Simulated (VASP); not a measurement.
# GaN (Cm) in VASP: a series of runs, part 4 of 4

VASP 6.6.1. The steps go on from the part before.

## (5) Single point, r2SCAN

Input file POSCAR:

```
GaN
1.0
    2.2535006075     -2.2535006075      0.0000000000
    2.2535006075      0.0000000000     -2.2535006075
   10.8920698363      8.0749687269      8.0749687269
Ga N
6 6
Direct
    0.6406368067      0.6406368067      0.0624666667
   -0.3732798600     -0.3732798600      0.8958000000
    0.2378534733      0.2378534733      0.2291333333
    0.4322868067      0.4322868067      0.5624666667
   -0.1649298600     -0.1649298600      0.3958000000
    0.0295034733      0.0295034733      0.7291333333
    0.4843743067      0.4843743067      0.4374666667
    0.8871576400      0.8871576400      0.2708000000
    0.0815909733      0.0815909733      0.6041333333
    0.2760243067      0.2760243067      0.9374666667
   -0.3211923600     -0.3211923600      0.7708000000
    0.2899409733      0.2899409733      0.1041333333
```

Input file INCAR.step1:

```
SYSTEM = GaN
PREC = Accurate
ENCUT = 520
ISMEAR = 0
SIGMA = 0.05
LREAL = .False.
LASPH = .True.
NELM = 80
NBANDS = 66
GGA = PE
ALGO = Normal
EDIFF = 1E-4
LWAVE = .True.
LCHARG = .False.
```

Input file INCAR.step2:

```
SYSTEM = GaN
PREC = Accurate
ENCUT = 520
EDIFF = 1E-6
ISMEAR = 0
SIGMA = 0.05
LREAL = .False.
LASPH = .True.
NELM = 80
ALGO = Normal
ISIF = 2
LWAVE = .False.
LCHARG = .False.
METAGGA = R2SCAN
LMIXTAU = .True.
NBANDS = 66
ISTART = 1
```

Input file KPOINTS:

```
regular mesh
0
Gamma
  10 10 2
  0 0 0
```

Potentials or basis: VASP PAW PBE potentials, release 64 (Ga_d, N).

On the command line:

```bash
$ cat potpaw_PBE.64/Ga_d/POTCAR potpaw_PBE.64/N/POTCAR > POTCAR
$ cp INCAR.step1 INCAR
$ mpirun -np 1 vasp_std > vasp.out
$ cp INCAR.step2 INCAR
$ mpirun -np 1 vasp_std > vasp.out
```

OUTCAR:

```text
SYSTEM = GaN
   PREC = Accurate
   ENCUT = 520
   EDIFF = 1E-6
   ISMEAR = 0
   LREAL = .False.
   LASPH = .True.
   NELM = 80
   ISIF = 2
   METAGGA = R2SCAN
   ISTART = 1

 ion  position               nearest neighbor table
   1  0.641  0.641  0.062-  12 1.95  12 1.95  12 1.95   2 2.64
   2  0.627  0.627  0.896-  10 1.95  11 1.95  10 1.95  10 1.95   1 2.64
   3  0.238  0.238  0.229-   8 1.95  12 1.95   8 1.95   8 1.95
   4  0.432  0.432  0.562-   9 1.95   9 1.95   7 1.95   9 1.95
   5  0.835  0.835  0.396-   7 1.95   8 1.95   7 1.95   7 1.95
   6  0.030  0.030  0.729-  11 1.95   9 1.95  11 1.95  11 1.95
   7  0.484  0.484  0.437-   5 1.95   4 1.95   5 1.95   5 1.95
   8  0.887  0.887  0.271-   3 1.95   5 1.95   3 1.95   3 1.95
   9  0.082  0.082  0.604-   4 1.95   4 1.95   6 1.95   4 1.95
  10  0.276  0.276  0.937-   2 1.95   2 1.95   2 1.95
  11  0.679  0.679  0.771-   6 1.95   2 1.95   6 1.95   6 1.95
  12  0.290  0.290  0.104-   1 1.95   1 1.95   3 1.95   1 1.95

  LATTYP: Found a base centered monoclinic cell.
 ALAT       =     5.5199266234
 B/A-ratio  =     0.5773502692
 C/A-ratio  =     2.8589576580
 COS(beta)  =    -0.1457524209

  Lattice vectors:

 A1 = (  -2.2535006075,   2.2535006075,  -0.0000000000)
 A2 = (  -2.2535006075,   0.0000000000,   2.2535006075)
 A3 = (  10.8920698363,   8.0749687269,   8.0749687269)

Analysis of symmetry for initial positions (statically):
=====================================================================
 Subroutine PRICEL returns:
 Original cell was already a primitive cell.

 Routine SETGRP: Setting up the symmetry group for a
 base centered monoclinic supercell.

 Subroutine GETGRP returns: Found  2 space group operations
 (whereof  2 operations were pure point group operations)
 out of a pool of  4 trial point group operations.

The static configuration has the point symmetry C_1h.

Analysis of symmetry for dynamics (positions and initial velocities):
=====================================================================
 Subroutine PRICEL returns:
 Original cell was already a primitive cell.

 Routine SETGRP: Setting up the symmetry group for a
 base centered monoclinic supercell.

 Subroutine GETGRP returns: Found  2 space group operations
 (whereof  2 operations were pure point group operations)
 out of a pool of  4 trial point group operations.

The dynamic configuration has the point symmetry C_1h.

 Subroutine INISYM returns: Found  2 space group operations
 (whereof  2 operations are pure point group operations),
 and found     1 'primitive' translations

----------------------------------------------------------------------------------------

                                     Primitive cell

  volume of cell :     137.3265

  direct lattice vectors                    reciprocal lattice vectors
     2.253500607 -2.253500607  0.000000000     0.132508654 -0.311245386  0.132508654
     2.253500607  0.000000000 -2.253500607     0.132508654  0.132508654 -0.311245386
    10.892069836  8.074968727  8.074968727     0.036979503  0.036979503  0.036979503

  length of vectors
     3.186931122  3.186931122 15.781236491     0.363305350  0.363305350  0.064050379

  position of ions in fractional coordinates (direct lattice)
     0.640636807  0.640636807  0.062466667
[... 60 lines left out ...]
  0.500000  0.000000  0.000000      2.000000
[... 16 lines left out ...]
  0.300000  0.300000  0.000000      2.000000
  0.400000  0.300000  0.000000      4.000000
 [... further k-points ...]
   k-points           NKPTS =     62   k-points in BZ     NKDIM =     62   number of bands    NBANDS=     66
   number of dos      NEDOS =    301   number of ions     NIONS =     12
   total plane-waves  NPLWV =  69120
   dimension x,y,z NGX =    24 NGY =   24 NGZ =  120
   dimension x,y,z NGXF=    48 NGYF=   48 NGZF=  240
   ions per type =               6   6
   NGX,Y,Z   is equivalent  to a cutoff of  12.52, 12.52, 12.64 a.u.
   NGXF,Y,Z  is equivalent  to a cutoff of  25.04, 25.04, 25.28 a.u.
 SYSTEM =  GaN
   PREC   = accura    normal or accurate (medium, high low for compatibility)
   ISTART =      1    job   : 0-new  1-cont  2-samecut
   ICHARG =      0    charge: 1-file 2-atom 10-const
   ISPIN  =      1    spin polarized calculation?
   LNONCOLLINEAR =      F non collinear calculations
   LSORBIT =      F    spin-orbit coupling
   LASPH  =      T    aspherical Exc in radial PAW
   ENCUT  =  520.0 eV  38.22 Ry    6.18 a.u.   5.93  5.93 29.34*2*pi/ulx,y,z
   NELM   =     80;   NELMIN=  2; NELMDL=  0     # of ELM steps
   EDIFF  = 0.1E-05   stopping-criterion for ELM
   LREAL  =      F    real-space projection
   EDIFFG = 0.1E-04   stopping-criterion for IOM
   NSW    =      0    number of steps for IOM
   IBRION =     -1    ionic relax: 0-MD 1-quasi-New 2-CG
   NFREE  =      0    steps in history (QN), initial steepest desc. (CG)
   ISIF   =      2    stress and relaxation
   ISYM   =      2    0-nonsym 1-usesym 2-fastsym
   POTIM  = 0.5000    time-step for ionic-motion
   TEBEG  =    0.0;   TEEND  =   0.0 temperature during run
   PSTRESS=    0.0 pullay stress
   NELECT =     108.0000    total number of electrons
   NUPDOWN=      -1.0000    fix difference up-down
   EMIN   =  10.00;   EMAX   =-10.00  energy-range for DOS
   EFERMI =   0.00;   METHOD = LEGACY
   ISMEAR =     0;   SIGMA  =   0.05  broadening in eV -4-tet -1-fermi 0-gaus
   EFERMI_NEDOS =   21; number of points for ismear=-14 and -15
   IALGO  =     38    algorithm
   IMIX   =      4    mixing-type and parameters
     AMIX     =   0.40;   BMIX     =  1.00
     AMIX_MAG =   1.60;   BMIX_MAG =  1.00
  volume/ion in A,a.u.               =      11.44        77.23
  Fermi-wavevector in a.u.,A,eV,Ry     =   1.511117  2.855596 31.068543  2.283473
  Thomas-Fermi vector in A             =   2.621216
   LORBIT       =      0    0 simple, 1 ext, 2 COOP (PROOUT), +10 PAW based schemes
   METAGGA = R2SCAN    functional components
   LHFCALC =     F    Hartree Fock is set to
   AEXX    =    0.0000 exact exchange contribution
   IVDW    =     0    specifies the selected vdW correction
   LEPSILON=     F    determine dielectric tensor
   LRPA    =     F    only Hartree local field effects (RPA)
 non-spin polarized calculation
 Gauss-broadening in eV      SIGMA  =   0.05
  energy-cutoff  :      520.00
  volume of cell :      137.33
 maximum number of plane-waves:      3727
   NGX = 11   NGY = 11   NGZ = 59

 number of electron     107.9999965 magnetization

 Free energy of the ion-electron system (eV)
  ---------------------------------------------------
  ext. energy  EPLUGINS =         0.00000000
  ---------------------------------------------------
  free energy    TOTEN  =      -129.54205906 eV

  energy without entropy =     -129.54205906  energy(sigma->0) =     -129.54205906

 E-fermi :   5.5957     XC(G=0): -12.6579

 val. band max:        5.3924044629   @ k =   0.0000   0.0000   0.0000
 cond. band min:       6.6585386030   @ k =   0.0000   0.0000   0.0000
 fundamental gap:      1.2661341401
 Fermi energy:         5.5957048871

 k-point     1 :       0.0000    0.0000    0.0000
  band No.  band energies     occupation
      1     -11.8868      2.00000
      2     -11.4979      2.00000
      3     -11.2776      2.00000
      4     -10.9573      2.00000
      5     -10.7293      2.00000
      6     -10.3701      2.00000
[... 1645 lines left out ...]
     65      13.8342      0.00000
     66      13.9859      0.00000

 [... further k-points ...]
[... 5 lines left out ...]
  --------------------------------------------------------------------------------------
  -------------------------------------------------------------------------------------
  Total        3.3107483     -2.0350599     -2.0350599      2.5053904      1.8420790      2.5054678
  in kB       38.6262424    -23.7428857    -23.7428857     29.2301947     21.4913917     29.2310978
  external PRESSURE =      -2.9531764 kB  Pullay stress =       0.0000000 kB

 VOLUME and BASIS-vectors are now :
 -----------------------------------------------------------------------------
  energy-cutoff  :      520.00
  volume of cell :      137.33
      direct lattice vectors                 reciprocal lattice vectors
     2.253500607 -2.253500607  0.000000000     0.132508654 -0.311245386  0.132508654
     2.253500607  0.000000000 -2.253500607     0.132508654  0.132508654 -0.311245386
    10.892069836  8.074968727  8.074968727     0.036979503  0.036979503  0.036979503

 POSITION                                       TOTAL-FORCE (eV/Angst)
 -----------------------------------------------------------------------------------
      3.56774     -0.93926     -0.93926         0.354988     -0.111114     -0.111114
     12.58174      5.82124      5.82124        -0.803008     -0.360650     -0.360650
      3.56774      1.31424      1.31424         0.248658      0.144520      0.144520
      8.07474      3.56774      3.56774         0.089165      0.085344      0.085344
      8.07474      1.31424      1.31424         0.084164      0.080645      0.080645
      8.07474      5.82124      5.82124         0.106512      0.099415      0.099415
      6.94799      2.44099      2.44099        -0.084097     -0.087495     -0.087495
      6.94799      0.18749      0.18749        -0.043470     -0.066520     -0.066520
      6.94799      4.69449      4.69449        -0.090933     -0.088666     -0.088666
     11.45499      6.94799      6.94799        -0.541713      0.223076      0.223076
     11.45499      4.69449      4.69449        -0.142985     -0.129326     -0.129326
      2.44099      0.18749      0.18749         0.822719      0.210770      0.210770
 -----------------------------------------------------------------------------------
    total drift:                               -0.084679     -0.077346     -0.077346

  FREE ENERGIE OF THE ION-ELECTRON SYSTEM (eV)
  ---------------------------------------------------
  free  energy   TOTEN  =      -129.5420590643 eV

  energy  without entropy=     -129.5420590643  energy(sigma->0) =     -129.54205906
```

It took 57 min on 1 thread of Intel Xeon 8259CL, shared host; peak memory 0.53 GiB.

Results:

```
Free energy            : -129.5421 eV
Pressure               : -0.3 GPa
Largest force          : 0.951 eV/Å
Band gap on the k mesh : 1.27 eV
```

Forces in eV/Å, atoms in the order of the input:
```
Ga   0.355 -0.111 -0.111
Ga  -0.803 -0.361 -0.361
Ga   0.249  0.145  0.145
Ga   0.089  0.085  0.085
Ga   0.084  0.081  0.081
Ga   0.107  0.099  0.099
N   -0.084 -0.087 -0.087
N   -0.043 -0.067 -0.067
N   -0.091 -0.089 -0.089
N   -0.542  0.223  0.223
N   -0.143 -0.129 -0.129
N    0.823  0.211  0.211
```

Levels at points of the mesh, in eV from the valence-band top:
```
           k point  band 51  band 52  band 53  band 54  band 55  band 56  band 57  band 58
(0.00, 0.00, 0.00)    -0.47    -0.21    -0.20     0.00     1.27     2.89     3.38     4.45
(0.50, 0.00, 0.00)    -2.00    -1.64    -1.31    -0.60     2.57     3.73     4.37     5.02
(0.50, 0.50, 0.00)    -1.78    -1.72    -1.27    -0.70     2.55     3.63     4.19     5.25
(0.00, 0.00, 0.50)    -0.53    -0.46    -0.20    -0.14     1.66     2.46     3.83     4.09
(0.50, 0.00, 0.50)    -1.77    -1.66    -1.28    -0.66     2.60     3.61     4.41     5.10
(0.50, 0.50, 0.50)    -2.12    -1.60    -1.31    -0.57     2.48     3.62     4.50     4.84
```

Caveat: the PAW data sets were made with another functional, which shifts forces and pressure a little. A k mesh can miss the band edges.

## (6) The runs side by side

```csv
cell,gap on the mesh (eV),pressure (GPa),largest force (eV/Å)
"a = 3.187, b = 3.187, c = 16.412 Å, angles 74.5, 74.5, 60.0°, 12 atoms",2.01,-0.5,0.82
"a = 3.187, b = 3.187, c = 15.855 Å, angles 81.3, 81.3, 60.0°, 12 atoms",1.52,-1.0,0.72
"a = 3.187, b = 3.187, c = 15.619 Å, angles 88.5, 88.5, 60.0°, 12 atoms",1.95,-0.4,0.87
"a = 3.187, b = 3.187, c = 15.781 Å, angles 82.7, 82.7, 60.0°, 12 atoms",1.27,-0.3,0.95
```

Alike in all rows: task single point; level r2SCAN; potentials or basis VASP PAW PBE potentials, release 64 (Ga_d, N); no spin polarisation; k mesh 10 × 10 × 2; cutoff (eV) 520; smearing gaussian 0.05 eV.

Caveats: the PAW data sets were made with another functional, which shifts forces and pressure a little.

Total energies depend on the potentials used, so only differences within one code and one set of settings carry meaning.
